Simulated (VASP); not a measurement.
Write the native input for VASP 6.6.1 that does the following.

* Task: electric field gradients
* Functional: PBE
* Potentials or basis: VASP PAW PBE potentials, release 64 (Zr_sv)
* Cutoff: 520 eV
* k mesh: 16 × 16 × 16
* Occupations: fermi-dirac, width 0.05 eV
* Spin: no spin polarisation
* Dipole correction: no
* Further INCAR settings: ALGO = Normal; EDIFF = 1e-08; NBANDS = 12

The structure of Zr lies in POSCAR:

```
Zr
1.0
   -1.7571350072      1.7571350072      1.7571350072
    1.7571350072     -1.7571350072      1.7571350072
    1.7571350072      1.7571350072     -1.7571350072
Zr
1
Direct
    0.0000000000      0.0000000000      0.0000000000
```

This cell differs from its parent crystal: volume scaled by 0.95.

One way to write it, as run:

INCAR

```
SYSTEM = Zr
ALGO = Normal ; EDIFF = 1E-8
ENCUT = 520 ; GGA = PE
ISIF = 2 ; ISMEAR = -1
LASPH = .True. ; LCHARG = .False.
LEFG = .True. ; LREAL = .False.
LWAVE = .False. ; NBANDS = 12
NELM = 80 ; PREC = Accurate
SIGMA = 0.05
```

KPOINTS

```
k-points
0
Gamma
  16 16 16
  0 0 0
```

Potentials or basis: VASP PAW PBE potentials, release 64 (Zr_sv).

Launch:

```sh
$ cat potpaw_PBE.64/Zr_sv/POTCAR > POTCAR
$ mpirun -np 1 vasp_std > vasp.out
```

Results of the run:

- Pressure: 4.9 GPa
- Band gap on the k mesh: zero (band 6 reaches 10.66 eV, above the bottom of band 7 at 8.71 eV)

Caveat: without QUAD_EFG the Cq values of the log hold for a quadrupole moment of 1 mb, not for the nuclei.

Run time: 40 s on 1 thread of Intel(R) Xeon(R) Platinum 8375C CPU @ 2.90GHz (Ice Lake), with other jobs on the host, peak memory 0.16 GiB.
